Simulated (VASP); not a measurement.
Crystal: MnSe.

```xyz
2
Lattice="3.3674 0.0000 0.0000 0.0000 3.3674 0.0000 0.0000 0.0000 3.3674" Properties=species:S:1:pos:R:3 pbc="T T T"
Mn    0.0000    0.0000    0.0000
Se    1.6837    1.6837    1.6837
```

Base run:

| Item | Value |
| --- | --- |
| Program | VASP 6.6.1 |
| Functional | LDA |
| Potentials or basis | VASP PAW LDA potentials, release 64 (Mn_pv, Se) |
| Cutoff | 500 eV |
| k mesh | 6 × 6 × 6 |
| Occupations | gaussian, width 0.05 eV |
| Spin | collinear spin, ferromagnetic start |
| Starting moments | [1.25, 0.0] μB |
| Fixed moment | 1.25 μB |
| Hubbard terms | Mn d U = 1.0 eV |

Its results: pressure -23.7 GPa; site moments Mn +1.45; Se -0.22 μB.

The run is repeated on the same cell with these changes: fixed moment from 1.25 μB to 5.5 μB; moments at the start from [1.25, 0.0] to [5.09, 0.48]. What comes out?

Pressure -1.1 GPa; site moments Mn +4.50; Se +0.37 μB.

Caveats: the total moment is fixed, so each spin has its own Fermi level and the state may be an excited one; a cell with one magnetic atom can't hold antiferromagnetic order, which such compounds often take; the cell stands under tension (at least some runs).

Of two timed runs behind this (LDA+U single point; inputs of 2 atoms), the shorter needed 26 s of wall time and the longer 34 s, on one MPI rank of Intel Xeon (Emerald Rapids). Launch command: `mpirun -np 1 vasp_std > vasp.out`. The hosts were shared with other jobs.
